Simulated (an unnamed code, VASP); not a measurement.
One calculation of Cu, two programs

```
CELL_PARAMETERS angstrom
0.00000 1.75504 1.75504
1.75504 0.00000 1.75504
1.75504 1.75504 0.00000
ATOMIC_POSITIONS crystal
Cu 0.00000 0.00000 0.00000
```

Alike in both runs: functional PBEsol; dispersion D3(BJ); k mesh 20 × 20 × 20; occupations gaussian, width 0.1 eV; no spin polarisation.

The unnamed code relaxed the structure, and its values are those at the end. VASP's run is a single point on that final structure, the one shown.

|  | VASP | unnamed code |
| --- | --- | --- |
| version | VASP 6.6.1 | unnamed code |
| potentials or method | VASP PAW PBE potentials, release 64 (Cu) | scalar-relativistic, plane waves, PAW |
| plane-wave cutoff (eV) | 600 | 420 |
| valence electrons in the cell | 11 | 19 |

|  | VASP | unnamed code | unnamed code less VASP |
| --- | --- | --- | --- |
| gap on the k mesh at the Fermi level (eV) | none | none | - |
| pressure (GPa) | 0.8 | 0.0 | -0.81 |

VASP's potentials were made for PBE, not for PBEsol. A gap of «none» marks a metal or a gap that the smearing closes. VASP's potentials hold 11 valence electrons a cell and the unnamed code's 19, so a difference there can come from the potentials and not from the codes.

Run times:

- unnamed code: 7.9 s of wall time on 2 threads of an Intel Xeon Platinum 8488C (Sapphire Rapids), started by `dft run input.yaml --threads 2 --pin off --max-ram 5120MiB --backend cpu --events-out ev --progress --plain --runs-dir out`.

Each run was timed once on a shared host, so it is rough. The unnamed code's time covers its whole relaxation, of 7 steps. The unnamed code was a development build.
